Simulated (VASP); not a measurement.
Wanted: the native input for a VASP 6.6.1 run.

- Task: single point
- Functional: LDA
- Potentials or basis: VASP PAW LDA potentials, release 64 (Ru_pv, Te)
- Cutoff: 500 eV
- k mesh: 5 × 5 × 5
- Occupations: gaussian, width 0.05 eV
- Spin: collinear spin
- Starting moments: [2.42, -0.12] μB
- Hubbard terms: Ru d U = 6.0 eV, J = 0.9 eV
- Dipole correction: no
- LDAUTYPE: 1
- Hund's J: 0.9
- Further INCAR settings: ALGO = Normal; EDIFF = 1e-06; NBANDS = 21

The structure of TeRu lies in POSCAR:

```
TeRu
1.0
    0.0000000000      3.1139297200      3.1139297200
    3.1139297200      0.0000000000      3.1139297200
    3.1139297200      3.1139297200      0.0000000000
Ru Te
1 1
Direct
    0.0000000000      0.0000000000      0.0000000000
    0.2500000000      0.2500000000      0.2500000000
```

One way to write it, as run:

INCAR

```
PREC = Accurate
ENCUT = 500
EDIFF = 1E-6
ISMEAR = 0
SIGMA = 0.05
LREAL = F
LASPH = T
NELM = 200
ALGO = Normal
ISIF = 2
LWAVE = F
LCHARG = T
ISPIN = 2
MAGMOM = 2.42 -0.12
LORBIT = 11
LMAXMIX = 4
LDAU = T
LDAUTYPE = 1
LDAUL = 2 -1
LDAUU = 6 0
LDAUJ = 0.9 0
LDAUPRINT = 1
LELF = T
LVHAR = T
NBANDS = 21
GGA_COMPAT = F
```

KPOINTS

```
Automatic mesh
0
Gamma
  5 5 5
```

Potentials or basis: VASP PAW LDA potentials, release 64 (Ru_pv, Te).

Launch:

```bash
$ cat potpaw_LDA.64/Ru_pv/POTCAR potpaw_LDA.64/Te/POTCAR > POTCAR
$ mpirun -np 1 vasp_std > vasp.out
```

It gave:

```yaml
Pressure: -3.5 GPa
Band_gap_on_the_k_mesh: zero (filled and empty bands overlap)
Net_moment: 2.00 μB per cell
Site_moments: Ru +2.01; Te -0.20 μB
Valence_electrons_inside_the_program's_atomic_spheres: Ru 12.50; Te 3.42
```

Caveat: the cell stands under tension; spin-orbit coupling is left out, which moves the levels of the heavy elements; the U is typed as a test and isn't derived for this compound.

Run time: 25 s on 1 thread of Intel Xeon 8481C (shared host), peak memory 0.17 GiB.
